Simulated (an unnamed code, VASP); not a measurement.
# Si2Mo in VASP and in the unnamed code

```
CELL_PARAMETERS angstrom
-1.60000 1.60000 3.93050
1.60000 -1.60000 3.93050
1.60000 1.60000 -3.93050
ATOMIC_POSITIONS crystal
Si 0.33300 0.33300 0.00000
Si 0.66700 0.66700 0.00000
Mo 0.00000 0.00000 0.00000
```

Alike in both runs: task relaxation of cell and atoms; functional r2SCAN; dispersion rVV10; k mesh 11 × 11 × 11; occupations fermi-dirac, width 0.05 eV; no spin polarisation.

|  | VASP | unnamed code |
| --- | --- | --- |
| version | VASP 6.6.1 | unnamed code |
| potentials or method | VASP PAW PBE potentials, release 64 (Si, Mo_sv), cutoff 600 eV | plane waves, PAW |
| valence electrons in the cell | 22 | 22 |

```tsv
	VASP	unnamed code	unnamed code less VASP
relaxed volume (Å³/atom)	13.35	13.30	-0.053
relaxed length of the cell vector where the two differ most in proportion (Å)	4.514	4.512	-0.0023
```

VASP's potentials were made for PBE, not for r2SCAN. The unnamed code's warnings: stress scf threshold loose.
